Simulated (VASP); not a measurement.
# Rb3Pt in VASP: further runs

Runs on Rb3Pt. Level: PBE. Tasks: single point.

All numbers are computed with VASP 6.6.1; they aren't measurements. Logs are shortened: lines on timing, memory, paths and dates and some standing lists are left out, and cuts for length are marked.

## (1) The cell of the first run

Symmetry: Pm-3m, No. 221, cubic system. The conventional cell has a = 5.571 Å, b = 5.571 Å, c = 5.571 Å, α = 90.00°, β = 90.00°, γ = 90.00°. Within 5.2 Å of Pt (site symmetry m-3m) lie 12 Rb at 3.94 Å. Within 5.2 Å of Rb (site symmetry 4/mmm) lie 4 Pt at 3.94 Å and 8 Rb at 3.94 Å.

## (2) Single point, PBE

File INCAR:

```
ALGO = Fast
EDIFF = 1E-6
ENCUT = 520
GGA = PE
ISIF = 2
ISMEAR = -1
LASPH = True
LCHARG = False
LREAL = False
LWAVE = False
NBANDS = 26
NELM = 60
PREC = Accurate
SIGMA = 0.05
```

File KPOINTS:

```
k-points
0
Gamma
  5 5 5
```

File POSCAR:

```
Rb3Pt
1.0
    5.5711507981      0.0000000000      0.0000000000
    0.0000000000      5.5711507981      0.0000000000
    0.0000000000      0.0000000000      5.5711507981
Pt Rb
1 3
Direct
    0.5000000000      0.5000000000      0.5000000000
    0.5000000000      0.0000000000      0.0000000000
    0.0000000000      0.5000000000      0.0000000000
    0.0000000000      0.0000000000      0.5000000000
```

Potentials or basis: VASP PAW PBE potentials, release 64 (Pt, Rb_sv).

Run with:

```sh
> cat potpaw_PBE.64/Pt/POTCAR potpaw_PBE.64/Rb_sv/POTCAR > POTCAR
> mpirun -np 1 vasp_std > vasp.out
```

OUTCAR:

```text
EDIFF = 1E-6
   ENCUT = 520
   GGA = PE
   ISIF = 2
   ISMEAR = -1
   LASPH = True
   LREAL = False
   NELM = 60
   PREC = Accurate

 ion  position               nearest neighbor table
   1  0.500  0.500  0.500-   2 3.94   3 3.94   4 3.94   2 3.94   3 3.94   2 3.94   4 3.94   2 3.94
                             3 3.94   4 3.94   3 3.94   4 3.94
   2  0.500  0.000  0.000-   1 3.94   3 3.94   4 3.94   1 3.94   4 3.94   1 3.94   3 3.94   1 3.94
                             3 3.94   4 3.94   4 3.94   3 3.94
   3  0.000  0.500  0.000-   1 3.94   2 3.94   4 3.94   1 3.94   4 3.94   2 3.94   4 3.94   4 3.94
                             1 3.94   2 3.94   1 3.94   2 3.94
   4  0.000  0.000  0.500-   1 3.94   2 3.94   3 3.94   2 3.94   3 3.94   1 3.94   3 3.94   3 3.94
                             1 3.94   2 3.94   2 3.94   1 3.94

  LATTYP: Found a simple cubic cell.
 ALAT       =     5.5711507981

  Lattice vectors:

 A1 = (   5.5711507981,   0.0000000000,   0.0000000000)
 A2 = (   0.0000000000,   5.5711507981,   0.0000000000)
 A3 = (   0.0000000000,   0.0000000000,   5.5711507981)

Analysis of symmetry for initial positions (statically):
=====================================================================
 Subroutine PRICEL returns:
 Original cell was already a primitive cell.

 Routine SETGRP: Setting up the symmetry group for a
 simple cubic supercell.

 Subroutine GETGRP returns: Found 48 space group operations
 (whereof 48 operations were pure point group operations)
 out of a pool of 48 trial point group operations.

The static configuration has the point symmetry O_h .

Analysis of symmetry for dynamics (positions and initial velocities):
=====================================================================
 Subroutine PRICEL returns:
 Original cell was already a primitive cell.

 Routine SETGRP: Setting up the symmetry group for a
 simple cubic supercell.

 Subroutine GETGRP returns: Found 48 space group operations
 (whereof 48 operations were pure point group operations)
 out of a pool of 48 trial point group operations.

The dynamic configuration has the point symmetry O_h .

 Subroutine INISYM returns: Found 48 space group operations
 (whereof 48 operations are pure point group operations),
 and found     1 'primitive' translations

----------------------------------------------------------------------------------------

[... 73 lines left out ...]
   ISTART =      0    job   : 0-new  1-cont  2-samecut
   ICHARG =      2    charge: 1-file 2-atom 10-const
   ISPIN  =      1    spin polarized calculation?
   LNONCOLLINEAR =      F non collinear calculations
   LSORBIT =      F    spin-orbit coupling
   LASPH  =      T    aspherical Exc in radial PAW
   ENCUT  =  520.0 eV  38.22 Ry    6.18 a.u.  10.36 10.36 10.36*2*pi/ulx,y,z
   NELM   =     60;   NELMIN=  2; NELMDL= -5     # of ELM steps
   EDIFF  = 0.1E-05   stopping-criterion for ELM
   LREAL  =      F    real-space projection
[... 7 lines left out ...]
   TEBEG  =    0.0;   TEEND  =   0.0 temperature during run
   PSTRESS=    0.0 pullay stress
   NELECT =      37.0000    total number of electrons
   NUPDOWN=      -1.0000    fix difference up-down
   EMIN   =  10.00;   EMAX   =-10.00  energy-range for DOS
   EFERMI =   0.00;   METHOD = LEGACY
   ISMEAR =    -1;   SIGMA  =   0.05  broadening in eV -4-tet -1-fermi 0-gaus
   EFERMI_NEDOS =   21; number of points for ismear=-14 and -15
   IALGO  =     68    algorithm
   IMIX   =      4    mixing-type and parameters
     AMIX     =   0.40;   BMIX     =  1.00
     AMIX_MAG =   1.60;   BMIX_MAG =  1.00
  volume/ion in A,a.u.               =      43.23       291.72
  Fermi-wavevector in a.u.,A,eV,Ry     =   0.979183  1.850387 13.045255  0.958799
  Thomas-Fermi vector in A             =   2.110016
   LORBIT       =      0    0 simple, 1 ext, 2 COOP (PROOUT), +10 PAW based schemes
   GGA     = PE    functional components
   LHFCALC =     F    Hartree Fock is set to
   AEXX    =    0.0000 exact exchange contribution
   IVDW    =     0    specifies the selected vdW correction
   LEPSILON=     F    determine dielectric tensor
   LRPA    =     F    only Hartree local field effects (RPA)
 non-spin polarized calculation
 RMM-DIIS sequential band-by-band and
  energy-cutoff  :      520.00
  volume of cell :      172.92
 maximum number of plane-waves:      4697
 NGX is ok and might be reduce to    42
   NGX = 21   NGY = 21   NGZ = 21

 number of electron      37.0000004 magnetization

 Free energy of the ion-electron system (eV)
  ---------------------------------------------------
  ext. energy  EPLUGINS =         0.00000000
  ---------------------------------------------------
  free energy    TOTEN  =        -7.96494733 eV

  energy without entropy =       -7.94166071  energy(sigma->0) =       -7.95330402

 E-fermi :   1.6325     XC(G=0):  -7.5635

 val. band max:        1.6253400534   @ k =   0.2000   0.2000   0.2000
 cond. band min:       1.6403707233   @ k =   0.4000   0.2000   0.2000
 fundamental gap:      0.0150306700
 Fermi energy:         1.6324508689

 k-point     1 :       0.0000    0.0000    0.0000
  band No.  band energies     occupation
      1     -26.8087      2.00000
      2     -26.7126      2.00000
      3     -26.7126      2.00000
      4     -11.2082      2.00000
      5     -11.2082      2.00000
      6     -11.2082      2.00000
[... 279 lines left out ...]
     25       4.4213      0.00000
     26       6.2426      0.00000

------------------------ aborting loop because EDIFF is reached ----------------------------------------

  FORCE on cell =-STRESS in cart. coord.  units (eV):
  Direction    XX          YY          ZZ          XY          YZ          ZX
  --------------------------------------------------------------------------------------
  -------------------------------------------------------------------------------------
  Total       -0.4795634     -0.4795634     -0.4795634      0.0000000     -0.0000000      0.0000000
  in kB       -4.4434659     -4.4434659     -4.4434659      0.0000000     -0.0000000      0.0000000
  external PRESSURE =      -4.4434659 kB  Pullay stress =       0.0000000 kB

 VOLUME and BASIS-vectors are now :
 -----------------------------------------------------------------------------
  energy-cutoff  :      520.00
  volume of cell :      172.92
      direct lattice vectors                 reciprocal lattice vectors
     5.571150798  0.000000000  0.000000000     0.179496129  0.000000000  0.000000000
     0.000000000  5.571150798  0.000000000     0.000000000  0.179496129  0.000000000
     0.000000000  0.000000000  5.571150798     0.000000000  0.000000000  0.179496129

 POSITION                                       TOTAL-FORCE (eV/Angst)
 -----------------------------------------------------------------------------------
      2.78558      2.78558      2.78558         0.000000      0.000000      0.000000
      2.78558      0.00000      0.00000         0.000000      0.000000      0.000000
      0.00000      2.78558      0.00000         0.000000      0.000000      0.000000
      0.00000      0.00000      2.78558         0.000000      0.000000      0.000000
 -----------------------------------------------------------------------------------
    total drift:                                0.000000      0.000000     -0.000000

  FREE ENERGIE OF THE ION-ELECTRON SYSTEM (eV)
  ---------------------------------------------------
  free  energy   TOTEN  =        -7.9649473316 eV

  energy  without entropy=       -7.9416607086  energy(sigma->0) =       -7.95330402
```

It took 31 s on 1 thread of Intel Xeon 6975P-C (Granite Rapids), shared host; peak memory 0.26 GiB.

Results:

```yaml
Free_energy: -7.9649 eV
Pressure: -0.4 GPa
Band_gap_on_the_k_mesh: zero (an odd number of electrons rules out a gap without spin polarisation)
```

Levels at points of the mesh, in eV from the Fermi level:
| k point | band 15 | band 16 | band 17 | band 18 | band 19 | band 20 | band 21 | band 22 | band 23 | band 24 |
| --- | --- | --- | --- | --- | --- | --- | --- | --- | --- | --- |
| (0.00, 0.00, 0.00) | -1.13 | -0.95 | -0.95 | -0.95 | -0.35 | 2.82 | 2.82 | 3.02 | 3.02 | 3.23 |

Caveat: spin-orbit coupling is left out, which moves the levels of the heavy elements.

## (3) Single point, PBE

This run uses another cell than the first one, of 44.06 Å³/atom.

File INCAR:

```
SYSTEM = Rb3Pt
PREC = Accurate
ENCUT = 520
EDIFF = 1E-6
ISMEAR = -1
SIGMA = 0.05
LREAL = .FALSE.
LASPH = .TRUE.
NELM = 60
ALGO = Normal
ISIF = 2
LWAVE = .FALSE.
LCHARG = .FALSE.
GGA = PE
NBANDS = 26
```

File KPOINTS:

```
Automatic mesh
0
G
  5 5 5
  0 0 0
```

File POSCAR:

```
Rb3Pt
1.0
    5.6066367918      0.0000000000      0.0000000000
    0.0000000000      5.6066367918      0.0000000000
    0.0000000000      0.0000000000      5.6066367918
Pt Rb
1 3
Direct
    0.5000000000      0.5000000000      0.5000000000
    0.5000000000      0.0000000000      0.0000000000
    0.0000000000      0.5000000000      0.0000000000
    0.0000000000      0.0000000000      0.5000000000
```

Potentials or basis: VASP PAW PBE potentials, release 64 (Pt, Rb_sv).

Run with:

```sh
> cat potpaw_PBE.64/Pt/POTCAR potpaw_PBE.64/Rb_sv/POTCAR > POTCAR
> mpirun -np 1 vasp_std > vasp.out
```

Run time: 22 s. Hardware: 1 thread of Intel Xeon 6975P-C (Granite Rapids), shared host; peak memory 0.26 GiB.

It converged, with:

- Free energy: -7.9545 eV
- Pressure: -0.6 GPa
- Band gap on the k mesh: zero (an odd number of electrons rules out a gap without spin polarisation)

Levels at points of the mesh, in eV from the Fermi level:
```
           k point  band 17  band 18  band 19  band 20  band 21  band 22
(0.00, 0.00, 0.00)    -0.91    -0.91    -0.32     2.81     2.81     3.03
```

Caveat: spin-orbit coupling is left out, which moves the levels of the heavy elements.

## (4) Single point, PBE (atoms moved at random)

File INCAR:

```
PREC     = Accurate       # precision mode
ENCUT    = 520            # plane-wave cutoff, eV
EDIFF    = 1E-6           # SCF threshold, eV
ISMEAR   = -1             # smearing method
SIGMA    = 0.05           # smearing width, eV
LREAL    = False          # projectors in reciprocal space
LASPH    = True           # aspherical terms in the spheres
NELM     = 100            # most SCF steps
ALGO     = Fast           # electronic algorithm
ISIF     = 2              # what is computed and relaxed
LWAVE    = False          # write WAVECAR
LCHARG   = False          # write CHGCAR
GGA      = PE             # functional
NBANDS   = 26             # bands
```

File KPOINTS:

```
Automatic mesh
0
Gamma
  5 5 5
```

File POSCAR:

```
Rb3Pt
1.0
    5.4987900000      0.0000000000      0.0000000000
    0.0000000000      5.4987900000      0.0000000000
    0.0000000000      0.0000000000      5.4987900000
Pt Rb
1 3
Direct
    0.4942470000      0.5048910000      0.4986380000
    0.5014960000     -0.0073890000      0.0026140000
   -0.0022410000      0.4998900000     -0.0036470000
    0.0043340000      0.0155230000      0.5057980000
```

Run with:

```sh
> cat potpaw_PBE.64/Pt/POTCAR potpaw_PBE.64/Rb_sv/POTCAR > POTCAR
> mpirun -np 1 vasp_std > vasp.out
```

Run time: 2.7 min. Hardware: 1 thread of Intel Xeon 6975P-C (Granite Rapids), shared host; peak memory 0.41 GiB.

Results (log left out):

```
Free energy            : -7.9730 eV
Pressure               : -0.1 GPa
Largest force          : 0.075 eV/Å
Band gap on the k mesh : zero (an odd number of electrons rules out a gap without spin polarisation)
```

Forces in eV/Å, atoms in the order of the input:
```
Pt   0.005 -0.008  0.012
Rb  -0.017 -0.001  0.022
Rb   0.011  0.044  0.032
Rb   0.001 -0.036 -0.066
```

Levels at points of the mesh, in eV from the Fermi level:
| k point | band 15 | band 16 | band 17 | band 18 | band 19 | band 20 | band 21 | band 22 |
| --- | --- | --- | --- | --- | --- | --- | --- | --- |
| (0.00, 0.00, 0.00) | -1.23 | -1.05 | -1.05 | -1.05 | -0.40 | 2.81 | 2.83 | 3.00 |

Caveat: the cell differs from its parent crystal (atoms moved at random); spin-orbit coupling is left out, which moves the levels of the heavy elements.

## (5) The runs side by side

```csv
cell,gap on the mesh (eV),pressure (GPa)
"a = 5.571 Å, 4 atoms, atomic positions A",none,-0.4
"a = 5.607 Å, 4 atoms, atomic positions A",none,-0.6
"a = 5.499 Å, 4 atoms, atomic positions B",none,-0.1
```

Alike in all rows: task single point; level PBE; potentials or basis VASP PAW PBE potentials, release 64 (Pt, Rb_sv); no spin polarisation; k mesh 5 × 5 × 5; cutoff (eV) 520; smearing fermi-dirac 0.05 eV.

Caveats: spin-orbit coupling is left out, which moves the levels of the heavy elements.

Absolute energies hang on the potentials; compare differences alone.
